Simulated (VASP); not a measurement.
# ScClO (P4/nmm) in VASP: single point with LDA

Aim: the single point of ScClO with LDA.

All numbers are computed with VASP 6.6.1; they aren't measurements. Logs are shortened: lines on timing, memory, paths and dates and some standing lists are left out, and cuts for length are marked.

### Step 1. The cell of the first run

The structure is tetragonal, space group P4/nmm (No. 129). Conventional cell: a = 3.487 Å, b = 3.487 Å, c = 7.415 Å, α = 90.00°, β = 90.00°, γ = 90.00°. Sc (site symmetry 4mm) has 4 O at 2.04 Å within 2.7 Å. Within 3.9 Å of Cl (site symmetry 4mm) lie 6 Sc at 2.85 to 3.88 Å and 4 O at 3.03 Å and 8 Cl at 3.48 to 3.49 Å. Within 2.7 Å of O (site symmetry -4m2) lie 4 Sc at 2.04 Å and 4 O at 2.47 Å.

### Step 2. Single point, LDA

Input file INCAR:

```
SYSTEM = ScClO
ALGO = Normal
EDIFF = 1E-6
ENCUT = 1340
GGA_COMPAT = .FALSE.
ISIF = 2
ISMEAR = -1
LASPH = .TRUE.
LCHARG = .FALSE.
LREAL = .FALSE.
LWAVE = .FALSE.
NBANDS = 33
NELM = 120
PREC = Accurate
SIGMA = 0.02
```

Input file KPOINTS:

```
k-points
0
G
  6 6 3
  0 0 0
```

Input file POSCAR:

```
ScClO
1.0
    3.4865393659      0.0000000000      0.0000000000
    0.0000000000      3.4865393659      0.0000000000
    0.0000000000      0.0000000000      7.4147210685
Sc Cl O
2 2 2
Direct
    0.0000000000      0.5000000000      0.1417974912
    0.5000000000      0.0000000000      0.8582025088
    0.0000000000      0.5000000000      0.6653189432
    0.5000000000      0.0000000000      0.3346810568
    0.5000000000      0.5000000000      0.0000000000
    0.0000000000      0.0000000000      0.0000000000
```

Potentials or basis: VASP PAW LDA potentials, release 64 (Sc_sv, Cl, O_h).

On the command line:

```bash
> cat potpaw_LDA.64/Sc_sv/POTCAR potpaw_LDA.64/Cl/POTCAR potpaw_LDA.64/O_h/POTCAR > POTCAR
> mpirun -np 1 vasp_std > vasp.out
```

OUTCAR:

```text
SYSTEM = ScClO
   EDIFF = 1E-6
   ENCUT = 1340
   ISIF = 2
   ISMEAR = -1
   LASPH = .TRUE.
   LREAL = .FALSE.
   NELM = 120
   PREC = Accurate

 ion  position               nearest neighbor table
   1  0.000  0.500  0.142-   5 2.04   6 2.04   6 2.04   5 2.04   4 2.85   4 2.85   4 2.85   4 2.85
                             2 3.24   2 3.24   2 3.24   2 3.24
   2  0.500  0.000  0.858-   5 2.04   6 2.04   5 2.04   6 2.04   3 2.85   3 2.85   3 2.85   3 2.85
                             1 3.24   1 3.24   1 3.24   1 3.24
   3  0.000  0.500  0.665-   2 2.85   2 2.85   2 2.85   2 2.85
   4  0.500  0.000  0.335-   1 2.85   1 2.85   1 2.85   1 2.85
   5  0.500  0.500  0.000-   1 2.04   2 2.04   2 2.04   1 2.04
   6  0.000  0.000  0.000-   1 2.04   2 2.04   1 2.04   2 2.04

  LATTYP: Found a simple tetragonal cell.
 ALAT       =     3.4865393659
 C/A-ratio  =     2.1266706870

  Lattice vectors:

 A1 = (   3.4865393659,   0.0000000000,   0.0000000000)
 A2 = (   0.0000000000,   3.4865393659,   0.0000000000)
 A3 = (   0.0000000000,   0.0000000000,   7.4147210685)

Analysis of symmetry for initial positions (statically):
=====================================================================
 Subroutine PRICEL returns:
 Original cell was already a primitive cell.

 Routine SETGRP: Setting up the symmetry group for a
 simple tetragonal supercell.

 Subroutine GETGRP returns: Found 16 space group operations
 (whereof  8 operations were pure point group operations)
 out of a pool of 16 trial point group operations.

The static configuration has the point symmetry D_2d.
 The point group associated with its full space group is D_4h.

Analysis of symmetry for dynamics (positions and initial velocities):
=====================================================================
 Subroutine PRICEL returns:
 Original cell was already a primitive cell.

 Routine SETGRP: Setting up the symmetry group for a
 simple tetragonal supercell.

 Subroutine GETGRP returns: Found 16 space group operations
 (whereof  8 operations were pure point group operations)
 out of a pool of 16 trial point group operations.

The dynamic configuration has the point symmetry D_2d.
 The point group associated with its full space group is D_4h.

 Subroutine INISYM returns: Found 16 space group operations
 (whereof  8 operations are pure point group operations),
 and found     1 'primitive' translations

----------------------------------------------------------------------------------------

                                     Primitive cell
[... 97 lines left out ...]
   NSW    =      0    number of steps for IOM
   IBRION =     -1    ionic relax: 0-MD 1-quasi-New 2-CG
   NFREE  =      0    steps in history (QN), initial steepest desc. (CG)
   ISIF   =      2    stress and relaxation
   ISYM   =      2    0-nonsym 1-usesym 2-fastsym
   POTIM  = 0.5000    time-step for ionic-motion
   TEBEG  =    0.0;   TEEND  =   0.0 temperature during run
   PSTRESS=    0.0 pullay stress
   NELECT =      48.0000    total number of electrons
   NUPDOWN=      -1.0000    fix difference up-down
   EMIN   =  10.00;   EMAX   =-10.00  energy-range for DOS
   EFERMI =   0.00;   METHOD = LEGACY
   ISMEAR =    -1;   SIGMA  =   0.02  broadening in eV -4-tet -1-fermi 0-gaus
   EFERMI_NEDOS =   21; number of points for ismear=-14 and -15
   IALGO  =     38    algorithm
   IMIX   =      4    mixing-type and parameters
     AMIX     =   0.40;   BMIX     =  1.00
     AMIX_MAG =   1.60;   BMIX_MAG =  1.00
  volume/ion in A,a.u.               =      15.02       101.37
  Fermi-wavevector in a.u.,A,eV,Ry     =   1.326968  2.507607 23.957753  1.760845
  Thomas-Fermi vector in A             =   2.456316
   LORBIT       =      0    0 simple, 1 ext, 2 COOP (PROOUT), +10 PAW based schemes
   GGA     = CA    functional components
   LHFCALC =     F    Hartree Fock is set to
   AEXX    =    0.0000 exact exchange contribution
   IVDW    =     0    specifies the selected vdW correction
   LEPSILON=     F    determine dielectric tensor
   LRPA    =     F    only Hartree local field effects (RPA)
 non-spin polarized calculation
  energy-cutoff  :     1340.00
  volume of cell :       90.13
 maximum number of plane-waves:     10097
 NGX is ok and might be reduce to    42

 number of electron      47.9999997 magnetization

 Free energy of the ion-electron system (eV)
  ---------------------------------------------------
  ext. energy  EPLUGINS =         0.00000000
  ---------------------------------------------------
  free energy    TOTEN  =       -47.28963559 eV

  energy without entropy =      -47.28963559  energy(sigma->0) =      -47.28963559

 E-fermi :   3.4093     XC(G=0): -10.8886

 val. band max:        2.9150851401   @ k =   0.0000   0.0000   0.0000
 cond. band min:       6.8178016608   @ k =   0.3333   0.3333   0.0000
 fundamental gap:      3.9027165207
 Fermi energy:         3.4093260473

 k-point     1 :       0.0000    0.0000    0.0000
  band No.  band energies     occupation
      1     -44.2270      2.00000
      2     -44.1558      2.00000
      3     -23.5927      2.00000
      4     -23.2106      2.00000
      5     -23.2106      2.00000
      6     -23.1500      2.00000
[... 709 lines left out ...]
     32       8.3633      0.00000
     33      10.0349      0.00000

------------------------ aborting loop because EDIFF is reached ----------------------------------------

  FORCE on cell =-STRESS in cart. coord.  units (eV):
  Direction    XX          YY          ZZ          XY          YZ          ZX
  --------------------------------------------------------------------------------------
  -------------------------------------------------------------------------------------
  Total        0.4986041      0.4986041      0.3577046      0.0000000      0.0000000     -0.0000000
  in kB        8.8630343      8.8630343      6.3584475      0.0000000      0.0000000     -0.0000000
  external PRESSURE =       8.0281720 kB  Pullay stress =       0.0000000 kB

 VOLUME and BASIS-vectors are now :
 -----------------------------------------------------------------------------
  energy-cutoff  :     1340.00
  volume of cell :       90.13
      direct lattice vectors                 reciprocal lattice vectors
     3.486539366  0.000000000  0.000000000     0.286817355  0.000000000  0.000000000
     0.000000000  3.486539366  0.000000000     0.000000000  0.286817355  0.000000000
     0.000000000  0.000000000  7.414721068     0.000000000  0.000000000  0.134866840

 POSITION                                       TOTAL-FORCE (eV/Angst)
 -----------------------------------------------------------------------------------
      0.00000      1.74327      1.05139         0.000000      0.000000      0.182071
      1.74327      0.00000      6.36333         0.000000      0.000000     -0.182071
      0.00000      1.74327      4.93315         0.000000      0.000000     -0.013089
      1.74327      0.00000      2.48157         0.000000     -0.000000      0.013089
      1.74327      1.74327      0.00000        -0.000000     -0.000000      0.000000
      0.00000      0.00000      0.00000         0.000000      0.000000      0.000000
 -----------------------------------------------------------------------------------
    total drift:                                0.000000     -0.000000      0.000000

  FREE ENERGIE OF THE ION-ELECTRON SYSTEM (eV)
  ---------------------------------------------------
  free  energy   TOTEN  =       -47.2896355897 eV

  energy  without entropy=      -47.2896355897  energy(sigma->0) =      -47.28963559
```

OSZICAR:

```text
N       E                     dE             d eps       ncg     rms          rms(c)
DAV:   1     0.980152826674E+03    0.98015E+03   -0.37868E+04  1320   0.322E+03
DAV:   2     0.153141852425E+03   -0.82701E+03   -0.80226E+03  1344   0.687E+02
DAV:   3    -0.358746596725E+02   -0.18902E+03   -0.17463E+03  2313   0.259E+02
DAV:   4    -0.571159263366E+02   -0.21241E+02   -0.21021E+02  2190   0.952E+01
DAV:   5    -0.576672811836E+02   -0.55135E+00   -0.55036E+00  2160   0.163E+01    0.232E+01
DAV:   6    -0.475151333799E+02    0.10152E+02   -0.38298E+01  2566   0.588E+01    0.938E+00
DAV:   7    -0.474714706561E+02    0.43663E-01   -0.34867E+00  2064   0.119E+01    0.610E+00
DAV:   8    -0.473304148729E+02    0.14106E+00   -0.12041E+00  2008   0.790E+00    0.175E+00
DAV:   9    -0.472900890237E+02    0.40326E-01   -0.12911E-01  2040   0.286E+00    0.507E-01
DAV:  10    -0.472913176833E+02   -0.12287E-02   -0.55254E-02  2336   0.182E+00    0.453E-01
DAV:  11    -0.472896272123E+02    0.16905E-02   -0.60071E-03  2064   0.532E-01    0.158E-01
DAV:  12    -0.472896402940E+02   -0.13082E-04   -0.19181E-03  2255   0.261E-01    0.471E-02
DAV:  13    -0.472896398123E+02    0.48168E-06   -0.16957E-04  2192   0.146E-01    0.231E-02
DAV:  14    -0.472896414470E+02   -0.16347E-05   -0.61343E-05  2245   0.952E-02    0.181E-02
DAV:  15    -0.472896355394E+02    0.59077E-05   -0.14233E-05  2180   0.470E-02    0.277E-03
DAV:  16    -0.472896355897E+02   -0.50308E-07   -0.20129E-06  1381   0.107E-02
   1 F= -.47289636E+02 E0= -.47289636E+02  d E =-.177303E-12
```

Wall time 4.5 min (1 thread of Intel Xeon Platinum 8259CL at 2.50GHz (Skylake/Cascade Lake), shared host); peak memory 0.45 GiB.

What came out:

- Free energy: -47.2896 eV
- Pressure: 0.8 GPa
- Largest force: 0.182 eV/Å
- Band gap on the k mesh: 3.90 eV (least direct gap 4.01 eV)

Forces in eV/Å, atoms in the order of the input:
```
Sc   0.000  0.000  0.182
Sc   0.000  0.000 -0.182
Cl   0.000  0.000 -0.013
Cl   0.000  0.000  0.013
O    0.000  0.000  0.000
O    0.000  0.000  0.000
```

A k mesh can miss the band edges.
